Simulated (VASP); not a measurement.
Write the native input for VASP 6.6.1 that does the following.

```yaml
Task: single point
Functional: PBE
Potentials_or_basis: VASP PAW PBE potentials, release 64 (Rb_sv, Ba_sv, Se)
Cutoff: 500 eV
k_mesh: 2 × 2 × 2
Occupations: gaussian, width 0.15 eV
Spin: no spin polarisation
Dipole_correction: no
Further_INCAR_settings: ALGO = Normal; EDIFF = 1e-06; NBANDS = 42
```

The structure of Rb4BaSe3 lies in POSCAR:

```
Rb4BaSe3
1.0
    7.0402826622      0.0000000000      0.0000000000
    0.0000000000      7.0402826622      0.0000000000
    0.0000000000      0.0000000000      7.0402826622
Rb Ba Se
4 1 3
Direct
    0.5000000000      0.0000000000      0.0000000000
    0.5000000000      0.5000000000      0.5000000000
    0.0000000000      0.0000000000      0.5000000000
    0.0000000000      0.5000000000      0.0000000000
    0.0000000000      0.0000000000      0.0000000000
    0.0000000000      0.5000000000      0.5000000000
    0.5000000000      0.0000000000      0.5000000000
    0.5000000000      0.5000000000      0.0000000000
```

The cell was generated, and may not be a known phase.

These files were run (other wordings do the same):

INCAR

```
PREC = Accurate
ENCUT = 500
EDIFF = 1E-6
ISMEAR = 0
SIGMA = 0.15
LREAL = F
LASPH = T
NELM = 120
ALGO = Normal
ISIF = 2
LWAVE = F
LCHARG = T
GGA = PE
LELF = T
LVHAR = T
NBANDS = 42
GGA_COMPAT = F
```

KPOINTS

```
Automatic mesh
0
Gamma
  2 2 2
```

Potentials or basis: VASP PAW PBE potentials, release 64 (Rb_sv, Ba_sv, Se).

Run with:

```console
$ cat potpaw_PBE.64/Rb_sv/POTCAR potpaw_PBE.64/Ba_sv/POTCAR potpaw_PBE.64/Se/POTCAR > POTCAR
$ mpirun -np 1 vasp_std > vasp.out
```

It gave:

```json
{
 "Pressure": "-0.1 GPa",
 "Band gap on the k mesh": "zero (filled and empty bands touch)"
}
```

Caveat: the k points lie up to 0.45 Å⁻¹ apart; semilocal functionals underestimate gaps, and a narrow one can read as zero; spin-orbit coupling is left out, which moves the levels of the heavy elements.

Wall time 110 s on 1 thread of Intel Xeon 8481C (shared host), peak memory 0.44 GiB.
